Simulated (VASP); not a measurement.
Input of a VASP 6.6.1 run:

File INCAR:

```
SYSTEM = Ru
  ALGO = Fast
  EDIFF = 1E-6
  ENCUT = 520
  GGA = PE
  ISIF = 2
  ISMEAR = 0
  LASPH = .TRUE.
  LCHARG = .FALSE.
  LREAL = .FALSE.
  LWAVE = .FALSE.
  NBANDS = 21
  NELM = 60
  PREC = Accurate
  SIGMA = 0.15
```

File KPOINTS:

```
k-points
0
G
  18 18 10
  0 0 0
```

File POSCAR:

```
Ru
1.0
    2.8467000000      0.0000000000      0.0000000000
   -1.4233500000      2.4653145169      0.0000000000
    0.0000000000      0.0000000000      4.6404000000
Ru
2
Direct
    0.3333333333      0.6666666667      0.2500000000
    0.6666666667      0.3333333333      0.7500000000
```

Potentials or basis: VASP PAW PBE potentials, release 64 (Ru_pv).

The run is started by

```sh
$ cat potpaw_PBE.64/Ru_pv/POTCAR > POTCAR
$ mpirun -np 1 vasp_std > vasp.out
```

Q: Predict the band gap on the k mesh.

A: Zero (bands 14 and 15 overlap by 2.28 eV).

Q: Predict the pressure.

A: -34.6 GPa.

Stress tensor (GPa, compression positive):
```
-31.37   0.00   0.00
  0.00 -31.37   0.00
  0.00   0.00 -41.10
```

Caveat: the stress differs along the axes, from -41 to -31 GPa.

Timing: the PBE single point behind this (2 atoms in its input) took 48 s (wall time) on one MPI rank of Intel Xeon 6975P-C (Granite Rapids). The host was shared with other jobs, which can slow a run.
